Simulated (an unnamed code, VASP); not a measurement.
**Two plane-wave programs on ZrNi**

File INCAR:

```
SYSTEM = ZrNi
ALGO = Normal ; EDIFF = 1E-6
ENCUT = 520 ; GGA = CA
ISIF = 2 ; ISMEAR = -1
LASPH = .TRUE. ; LCHARG = .FALSE.
LREAL = .FALSE. ; LWAVE = .FALSE.
NBANDS = 30 ; NELM = 100
PREC = Accurate ; SIGMA = 0.08
```

Contents of KPOINTS:

```
k-points
0
G
  8 8 6
  0 0 0
```

File POSCAR:

```
ZrNi
1.0
    1.5294079252     -4.6504671215      0.0000000000
    1.5294079252      4.6504671215      0.0000000000
    0.0000000000      0.0000000000      3.8384956556
Zr Ni
2 2
Direct
    0.6391000000      0.3609000000      0.2500000000
    0.3609000000      0.6391000000      0.7500000000
    0.9183000000      0.0817000000      0.2500000000
    0.0817000000      0.9183000000      0.7500000000
```

Input for the unnamed code:

```yaml
crystal:
  lattice:
    - [1.5294079252, -4.6504671215, 0.0]
    - [1.5294079252, 4.6504671215, 0.0]
    - [0.0, 0.0, 3.8384956556]
  atoms:
    - { symbol: Zr, position: [0.6391, 0.3609, 0.25] }
    - { symbol: Zr, position: [0.3609, 0.6391, 0.75] }
    - { symbol: Ni, position: [0.9183, 0.0817, 0.25] }
    - { symbol: Ni, position: [0.0817, 0.9183, 0.75] }
kpoints:
  mp_grid: { grid: [8, 8, 6] }
scf:
  occupations: { method: fermi_dirac, width: 0.08 }
hamiltonian:
  xc: lda
  pseudopotentials: { kind: paw }
output:
  forces: true
  stress: true
  eigenvalues: true
```

Change from the starting cell: volume scaled by 0.82, no spin polarisation, PAW files.

Alike in both runs: task single point; functional LDA; k mesh 8 × 8 × 6; occupations fermi-dirac, width 0.08 eV; no spin polarisation.

```csv
,VASP,unnamed code
version,VASP 6.6.1,unnamed code
potentials or method,"VASP PAW LDA potentials, release 64 (Zr_sv, Ni)","PAW with the unnamed code's default frozen-core files, scalar-relativistic"
plane-wave cutoff (eV),520,420
valence electrons in the cell,44,60
```

```csv
,VASP,unnamed code,unnamed code less VASP
pressure (GPa),30.9,30.9,+0.02
"traceless stress, the component that is largest in VASP (GPa)",-0.57,-0.60,-0.022
rms of the force components (eV/Å),0.298,0.296,-0.0016
```

LDA's correlation is that of Perdew and Zunger in VASP and of Perdew and Wang (1992) in the unnamed code. Atom by atom the forces differ by 0.007 eV/Å (rms over components). Both programs put the cell under a high pressure, so it lies far from rest at this level. VASP's potentials hold 44 valence electrons a cell and the unnamed code's 60, so a difference there can come from the potentials and not from the codes.

Cost of the runs:

- unnamed code: 5 s of wall time on 2 threads of an Arm Neoverse V1, started by `dft run input.yaml --threads 2 --pin off --max-ram 6144MiB --backend cpu --events-out ev --progress --plain --runs-dir out`.

Each run was timed once on a host shared with other jobs, which can slow it. A run may also have computed things that aren't shown. The unnamed code was a development build. These times show the scale of the cost.
